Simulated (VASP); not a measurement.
HfSi2:

```
Hf Si
1.0
     1.83600   -7.28500    0.00000
     1.83600    7.28500    0.00000
     0.00000    0.00000    3.64100
Hf Si
2 4
Direct
  0.89400 0.10600 0.25000
  0.10600 0.89400 0.75000
  0.55900 0.44100 0.25000
  0.44100 0.55900 0.75000
  0.25000 0.75000 0.25000
  0.75000 0.25000 0.75000
```

```yaml
Program: VASP 6.6.1
Task: relaxation of cell and atoms
Functional: PBE
Potentials_or_basis: VASP PAW PBE potentials, release 64 (Hf_pv, Si)
Cutoff: 500 eV
k_mesh: 12 × 12 × 12
Occupations: methfessel-paxton, width 0.1 eV
Spin: no spin polarisation
```

At the start: pressure 1.2 GPa; volume 16.23 Å³/atom.

Problem. Where does the relaxation end?

Solution. Over 11 steps the energy falls by 8.9 meV/atom and the volume is 16.38 Å³/atom (+0.9 %); space group Cmcm (No. 63, to 0.1 Å) before and after.

Step by step:
| step | energy change (eV) | largest force (eV/Å) | pressure (GPa) | volume (Å³) |
| --- | --- | --- | --- | --- |
| 1 | 0.0000 | 0.6574 | 1.19 | 97.40 |
| 2 | -0.0365 | 0.3189 | -1.37 | 99.11 |
| 3 | -0.0367 | 0.2987 | -1.51 | 99.21 |
| 4 | -0.0491 | 0.0299 | 0.57 | 97.74 |
| 5 | -0.0498 | 0.0381 | 0.15 | 98.01 |
| 6 | -0.0523 | 0.0541 | 0.11 | 98.09 |
| 7 | -0.0525 | 0.0817 | 0.09 | 98.12 |
| 8 | -0.0531 | 0.0367 | -0.07 | 98.29 |
| 9 | -0.0532 | 0.0120 | -0.17 | 98.38 |
| 10 | -0.0532 | 0.0225 | 0.18 | 98.16 |
| 11 | -0.0533 | 0.0057 | 0.01 | 98.27 |

Final structure:
```
CELL_PARAMETERS angstrom
1.84275 -7.28723 0.00000
1.84275 7.28723 0.00000
0.00000 0.00000 3.65885
ATOMIC_POSITIONS crystal
Hf 0.89461 0.10539 0.25000
Hf 0.10539 0.89461 0.75000
Si 0.55432 0.44568 0.25000
Si 0.44568 0.55432 0.75000
Si 0.25032 0.74968 0.25000
Si 0.74968 0.25032 0.75000
```

The PBE cell relaxation behind this (6 atoms in its input) took 47 min of wall time on one MPI rank of Intel Xeon 6975P-C (Granite Rapids). Command: `mpirun -np 1 vasp_std > vasp.out`. The host was shared, so the time is rough.
